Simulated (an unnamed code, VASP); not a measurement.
**Two plane-wave programs on ZnPdF6**

INCAR

```
PREC = Accurate
ENCUT = 520
EDIFF = 1E-6
ISMEAR = 0
SIGMA = 0.05
LREAL = False
LASPH = True
NELM = 150
ALGO = Normal
ISIF = 2
LWAVE = False
LCHARG = False
ISPIN = 2
MAGMOM = 0 4 0 0 0 0 0 0
LORBIT = 11
LMAXMIX = 4
LDAU = True
LDAUTYPE = 1
LDAUL = -1 2 -1
LDAUU = 0 6 0
LDAUJ = 0 0.9 0
LDAUPRINT = 1
GGA = CA
NBANDS = 46
```

The input KPOINTS:

```
Automatic mesh
0
Gamma
  5 5 5
```

Contents of POSCAR:

```
ZnPdF6
1.0
    2.4749988000      1.4289412200      4.5633300700
   -2.4749988000      1.4289412200      4.5633300700
    0.0000000000     -2.8578824400      4.5633300700
Zn Pd F
1 1 6
Direct
    0.5000000000      0.5000000000      0.5000000000
    0.0000000000      0.0000000000      0.0000000000
    0.2440000000      0.6240000000      0.9070000000
    0.9070000000      0.2440000000      0.6240000000
    0.6240000000      0.9070000000      0.2440000000
    0.7560000000      0.3760000000      0.0930000000
    0.0930000000      0.7560000000      0.3760000000
    0.3760000000      0.0930000000      0.7560000000
```

Input for the unnamed code:

```yaml
crystal:
  lattice:
    - [2.4749988, 1.42894122, 4.56333007]
    - [-2.4749988, 1.42894122, 4.56333007]
    - [0.0, -2.85788244, 4.56333007]
  atoms:
    - { symbol: Zn, position: [0.5, 0.5, 0.5] }
    - { symbol: Pd, position: [0.0, 0.0, 0.0], spin: 4.0 }
    - { symbol: F, position: [0.244, 0.624, 0.907] }
    - { symbol: F, position: [0.907, 0.244, 0.624] }
    - { symbol: F, position: [0.624, 0.907, 0.244] }
    - { symbol: F, position: [0.756, 0.376, 0.093] }
    - { symbol: F, position: [0.093, 0.756, 0.376] }
    - { symbol: F, position: [0.376, 0.093, 0.756] }
basis:
  ecutwfc: 420
  ecutrho_ratio: 4
kpoints:
  mp_grid: { grid: [5, 5, 5] }
hamiltonian:
  xc: lda
  hubbard: { sites: [{ site: 1, l: d, u: 6.0, j: 0.9 }] }
scf:
  occupations: { method: gaussian, width: 0.05 }
  lower_state_search: "off"
  max_iter: 150
output:
  forces: true
  stress: true
  eigenvalues: true
  populations: true
  hubbard: { sites: [{ site: 1, l: d }] }
magnetization:
  spin_polarized: true
```

Alike in both runs: task single point; functional LDA; k mesh 5 × 5 × 5; occupations gaussian, width 0.05 eV; collinear spin; Hubbard terms Pd d U = 6.0 eV, J = 0.9 eV.

|  | VASP | unnamed code |
| --- | --- | --- |
| version | VASP 6.6.1 | unnamed code |
| potentials or method | VASP PAW LDA potentials, release 64 (Zn, Pd, F), cutoff 520 eV | scalar-relativistic, plane waves, PAW |
| valence electrons in the cell | 64 | 72 |

The unnamed code gave:

* gap on the k mesh at the Fermi level (eV): 2.84
* least direct gap on the mesh (eV): 2.84
* pressure (GPa): 2.6
* traceless stress, the component that is largest in VASP (GPa): -0.68
* rms of the force components (eV/Å): 0.955
* net moment per atom (μB): 0.00

Task: Which values does VASP return?

Result: gap on the k mesh at the Fermi level (eV): 2.72; least direct gap on the mesh (eV): 2.72; pressure (GPa): -2.8; traceless stress, the component that is largest in VASP (GPa): -0.26; rms of the force components (eV/Å): 0.523; net moment per atom (μB): 0.00.

LDA's correlation is that of Perdew and Zunger in VASP and of Perdew and Wang (1992) in the unnamed code. The programs project onto different local orbitals, so the same U acts differently, and such runs can settle in different states. Atom by atom the forces differ by 0.454 eV/Å (rms over components). VASP's potentials hold 64 valence electrons a cell and the unnamed code's 72, so a difference there can come from the potentials and not from the codes. The unnamed code's warnings: seeded moment not kept.

How long it took:

|  | unnamed code | VASP |
| --- | --- | --- |
| wall time | 6.8 s | not given |
| run on | 4 threads | 1 core |
| processor | Arm Neoverse V2 | AMD EPYC 9R45 (Zen 5) |
| launch command | `dft run input.yaml --threads 4 --pin off --max-ram 6144MiB --backend cpu --events-out ev --progress --plain --runs-dir out` | `mpirun -np 1 vasp_std > vasp.out` |

Each run was timed once on a shared host, so it is rough. A time includes anything else that the run computed. The unnamed code was a development build.
